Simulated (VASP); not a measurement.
# BaTiO3 (P4mm) in VASP: single point with PBE+D4

Aim: the single point of BaTiO3 with PBE+D4.

All numbers are computed with VASP 6.6.1; they aren't measurements. Logs are shortened: lines on timing, memory, paths and dates and some standing lists are left out, and cuts for length are marked.

### 1 The cell of the first run

Symmetry: P4mm, No. 99, tetragonal system. The conventional cell has a = 3.970 Å, b = 3.970 Å, c = 4.136 Å, α = 90.00°, β = 90.00°, γ = 90.00°. Ba (site symmetry 4mm) has 12 O at 2.79 to 2.95 Å and 8 Ti at 3.45 to 3.53 Å within 3.7 Å. Within 2.4 Å of Ti (site symmetry 4mm) lie 6 O at 1.82 to 2.32 Å. Within 2.4 Å of O (site symmetry 4mm) lie 2 Ti at 1.82 to 2.32 Å. O (site symmetry 2mm) has 2 Ti at 1.99 Å within 2.6 Å.

### 2 Single point, PBE+D4

INCAR

```
ALGO = Normal ; EDIFF = 1E-6
ENCUT = 1340 ; GGA = PE
GGA_COMPAT = F ; ISIF = 2
ISMEAR = 0 ; IVDW = 13
LASPH = T ; LCHARG = T
LELF = T ; LREAL = F
LVHAR = T ; LWAVE = F
NBANDS = 28 ; NELM = 120
PREC = Accurate ; SIGMA = 0.01
```

KPOINTS

```
k-points
0
Gamma
  4 4 4
```

POSCAR

```
BaTiO3
1.0
    3.9697601042      0.0000000000      0.0000000000
    0.0000000000      3.9697601042      0.0000000000
    0.0000000000      0.0000000000      4.1358027034
Ba Ti O
1 1 3
Direct
    0.0000000000      0.0000000000     -0.0076253063
    0.5000000000      0.5000000000      0.4753615927
    0.5000000000      0.5000000000      0.0356066942
    0.5000000000      0.0000000000      0.5198285097
    0.0000000000      0.5000000000      0.5198285097
```

Potentials or basis: VASP PAW PBE potentials, release 64 (Ba_sv, Ti_sv, O_h).

Command:

```console
$ cat potpaw_PBE.64/Ba_sv/POTCAR potpaw_PBE.64/Ti_sv/POTCAR potpaw_PBE.64/O_h/POTCAR > POTCAR
$ mpirun -np 1 vasp_std > vasp.out
```

OUTCAR:

```text
EDIFF = 1E-6
   ENCUT = 1340
   GGA = PE
   ISIF = 2
   ISMEAR = 0
   IVDW = 13
   LASPH = T
   LREAL = F
   NELM = 120
   PREC = Accurate

 ion  position               nearest neighbor table
   1  0.000  0.000  0.992-   4 2.79   5 2.79   5 2.79   4 2.79   3 2.81   3 2.81   3 2.81   3 2.81
                             4 2.95   5 2.95   5 2.95   4 2.95   2 3.45   2 3.45   2 3.45   2 3.45
   2  0.500  0.500  0.475-   3 1.82   4 1.99   5 1.99   4 1.99   5 1.99   1 3.45   1 3.45   1 3.45
                             1 3.45   1 3.53   1 3.53   1 3.53   1 3.53
   3  0.500  0.500  0.036-   2 1.82   1 2.81   1 2.81   1 2.81   1 2.81
   4  0.500  0.000  0.520-   2 1.99   2 1.99   1 2.79   1 2.79   1 2.95   1 2.95
   5  0.000  0.500  0.520-   2 1.99   2 1.99   1 2.79   1 2.79   1 2.95   1 2.95

  LATTYP: Found a simple tetragonal cell.
 ALAT       =     3.9697601042
 C/A-ratio  =     1.0418268598

  Lattice vectors:

 A1 = (   3.9697601042,   0.0000000000,   0.0000000000)
 A2 = (   0.0000000000,   3.9697601042,   0.0000000000)
 A3 = (   0.0000000000,   0.0000000000,   4.1358027034)

Analysis of symmetry for initial positions (statically):
=====================================================================
 Subroutine PRICEL returns:
 Original cell was already a primitive cell.

 Routine SETGRP: Setting up the symmetry group for a
 simple tetragonal supercell.

 Subroutine GETGRP returns: Found  8 space group operations
 (whereof  8 operations were pure point group operations)
 out of a pool of 16 trial point group operations.

The static configuration has the point symmetry C_4v.

Analysis of symmetry for dynamics (positions and initial velocities):
=====================================================================
 Subroutine PRICEL returns:
 Original cell was already a primitive cell.

 Routine SETGRP: Setting up the symmetry group for a
 simple tetragonal supercell.

 Subroutine GETGRP returns: Found  8 space group operations
 (whereof  8 operations were pure point group operations)
 out of a pool of 16 trial point group operations.

The dynamic configuration has the point symmetry C_4v.

 Subroutine INISYM returns: Found  8 space group operations
 (whereof  8 operations are pure point group operations),
 and found     1 'primitive' translations

----------------------------------------------------------------------------------------

[... 92 lines left out ...]
   LREAL  =      F    real-space projection
   EDIFFG = 0.1E-04   stopping-criterion for IOM
   NSW    =      0    number of steps for IOM
   IBRION =     -1    ionic relax: 0-MD 1-quasi-New 2-CG
   NFREE  =      0    steps in history (QN), initial steepest desc. (CG)
   ISIF   =      2    stress and relaxation
   ISYM   =      2    0-nonsym 1-usesym 2-fastsym
   POTIM  = 0.5000    time-step for ionic-motion
   TEBEG  =    0.0;   TEEND  =   0.0 temperature during run
   PSTRESS=    0.0 pullay stress
   NELECT =      40.0000    total number of electrons
   NUPDOWN=      -1.0000    fix difference up-down
   EMIN   =  10.00;   EMAX   =-10.00  energy-range for DOS
   EFERMI =   0.00;   METHOD = LEGACY
   ISMEAR =     0;   SIGMA  =   0.01  broadening in eV -4-tet -1-fermi 0-gaus
   EFERMI_NEDOS =   21; number of points for ismear=-14 and -15
   IALGO  =     38    algorithm
   IMIX   =      4    mixing-type and parameters
     AMIX     =   0.40;   BMIX     =  1.00
     AMIX_MAG =   1.60;   BMIX_MAG =  1.00
  volume/ion in A,a.u.               =      13.04        87.97
  Fermi-wavevector in a.u.,A,eV,Ry     =   1.391229  2.629042 26.334334  1.935519
  Thomas-Fermi vector in A             =   2.515088
   LORBIT       =      0    0 simple, 1 ext, 2 COOP (PROOUT), +10 PAW based schemes
   GGA     = PE    functional components
   LHFCALC =     F    Hartree Fock is set to
   AEXX    =    0.0000 exact exchange contribution
   IVDW    =    13    specifies the selected vdW correction
   LEPSILON=     F    determine dielectric tensor
   LRPA    =     F    only Hartree local field effects (RPA)
 non-spin polarized calculation
 Gauss-broadening in eV      SIGMA  =   0.01
  energy-cutoff  :     1340.00
  volume of cell :       65.18
 maximum number of plane-waves:      7284
 NGX is ok and might be reduce to    48

 number of electron      40.0000003 magnetization

 Free energy of the ion-electron system (eV)
  ---------------------------------------------------
  ext. energy  EPLUGINS =         0.00000000
  ---------------------------------------------------
  free energy    TOTEN  =       -40.04127930 eV

  energy without entropy =      -40.04127930  energy(sigma->0) =      -40.04127930

 E-fermi :   4.2956     XC(G=0): -11.1568

 val. band max:        4.2292694206   @ k =   0.5000   0.5000   0.5000
 cond. band min:       6.0452400570   @ k =   0.0000   0.0000   0.0000
 fundamental gap:      1.8159706364
 Fermi energy:         4.2955930883

 k-point     1 :       0.0000    0.0000    0.0000
  band No.  band energies     occupation
      1     -52.3508      2.00000
      2     -28.6709      2.00000
      3     -28.5594      2.00000
      4     -28.5594      2.00000
      5     -20.8372      2.00000
      6     -12.7905      2.00000
[... 547 lines left out ...]
     27      11.8563      0.00000
     28      12.0144      0.00000

------------------------ aborting loop because EDIFF is reached ----------------------------------------

  DFT-D4 for vdW energy calculation

  Edisp (eV):   -1.06399

  FORCE on cell =-STRESS in cart. coord.  units (eV):
  Direction    XX          YY          ZZ          XY          YZ          ZX
  --------------------------------------------------------------------------------------
  -------------------------------------------------------------------------------------
  Total       0.60946     0.60946     0.60027     0.00000    -0.00000     0.00000
  in kB      14.98182    14.98182    14.75594     0.00000    -0.00000     0.00000
  external pressure =       14.91 kB  Pullay stress =        0.00 kB

 VOLUME and BASIS-vectors are now :
 -----------------------------------------------------------------------------
  energy-cutoff  :     1340.00
  volume of cell :       65.18
      direct lattice vectors                 reciprocal lattice vectors
     3.969760104  0.000000000  0.000000000     0.251904391  0.000000000  0.000000000
     0.000000000  3.969760104  0.000000000     0.000000000  0.251904391  0.000000000
     0.000000000  0.000000000  4.135802703     0.000000000  0.000000000  0.241791031

 POSITION                                       TOTAL-FORCE (eV/Angst)
 -----------------------------------------------------------------------------------
      0.00000      0.00000      4.10427         0.000000      0.000000      0.047802
      1.98488      1.98488      1.96600        -0.000000     -0.000000      0.037287
      1.98488      1.98488      0.14726        -0.000000      0.000000     -0.042540
      1.98488      0.00000      2.14991        -0.000000      0.000000     -0.021274
      0.00000      1.98488      2.14991        -0.000000      0.000000     -0.021274
 -----------------------------------------------------------------------------------
    total drift:                                0.000000      0.000000      0.000329

  FREE ENERGIE OF THE ION-ELECTRON SYSTEM (eV)
  ---------------------------------------------------
  free  energy   TOTEN  =       -41.1052739185 eV

  energy  without entropy=      -41.1052739185  energy(sigma->0) =      -41.10527392
```

OSZICAR:

```text
N       E                     dE             d eps       ncg     rms          rms(c)
DAV:   1     0.677906783056E+03    0.67791E+03   -0.35767E+04  1008   0.314E+03
DAV:   2     0.763309044565E+02   -0.60158E+03   -0.57517E+03  1036   0.645E+02
DAV:   3    -0.425849726526E+02   -0.11892E+03   -0.11205E+03  1528   0.215E+02
DAV:   4    -0.503437700973E+02   -0.77588E+01   -0.77279E+01  1384   0.533E+01
DAV:   5    -0.506572452971E+02   -0.31348E+00   -0.31320E+00  1576   0.102E+01    0.238E+01
DAV:   6    -0.401383354249E+02    0.10519E+02   -0.55213E+01  1524   0.673E+01    0.102E+01
DAV:   7    -0.402035998335E+02   -0.65264E-01   -0.11350E+01  1372   0.242E+01    0.718E+00
DAV:   8    -0.400392703697E+02    0.16433E+00   -0.70603E-01  1216   0.737E+00    0.386E+00
DAV:   9    -0.400629814186E+02   -0.23711E-01   -0.38597E-01  1500   0.572E+00    0.152E+00
DAV:  10    -0.400466700237E+02    0.16311E-01   -0.11967E-01  1312   0.350E+00    0.678E-01
DAV:  11    -0.400419276885E+02    0.47423E-02   -0.12732E-02  1432   0.980E-01    0.311E-01
DAV:  12    -0.400412581366E+02    0.66955E-03   -0.43030E-03  1212   0.420E-01    0.452E-02
DAV:  13    -0.400412787183E+02   -0.20582E-04   -0.27756E-04  1344   0.130E-01    0.312E-02
DAV:  14    -0.400412781359E+02    0.58242E-06   -0.59357E-05  1324   0.754E-02    0.131E-02
DAV:  15    -0.400412796494E+02   -0.15136E-05   -0.24232E-05  1556   0.451E-02    0.101E-02
DAV:  16    -0.400412792983E+02    0.35119E-06   -0.62745E-06  1160   0.257E-02
   1 F= -.41105274E+02 E0= -.41105274E+02  d E =-.694023E-23
```

stdout:

```text
POSCAR found type information on POSCAR BaTiO
 POSCAR found :  3 types and       5 ions
 scaLAPACK will be used
 LDA part: xc-table for (Slater+PW92), standard interpolation
 POSCAR, INCAR and KPOINTS ok, starting setup
 FFT: planning ... GRIDC
 FFT: planning ... GRID_SOFT
 FFT: planning ... GRID
 WAVECAR not read
 entering main loop
```

It took 2.6 min on 1 thread of Intel Xeon Platinum 8259CL at 2.50GHz (Skylake/Cascade Lake), shared host; peak memory 0.41 GiB.

What came out:

```
Free energy                : -41.1053 eV
Pressure                   : 1.5 GPa
Largest force              : 0.048 eV/Å
Band gap on the k mesh     : 1.82 eV (least direct gap 2.33 eV)
Dispersion energy per atom : -0.213 eV
```

Forces on the atoms (eV/Å):
```
Ba   0.000  0.000  0.048
Ti   0.000  0.000  0.037
O    0.000  0.000 -0.043
O    0.000  0.000 -0.021
O    0.000  0.000 -0.021
```

Caveat: spin-orbit coupling is left out, which moves the levels of the heavy elements. Expect the measured gap to be larger: semilocal functionals such as PBE lack the derivative discontinuity.
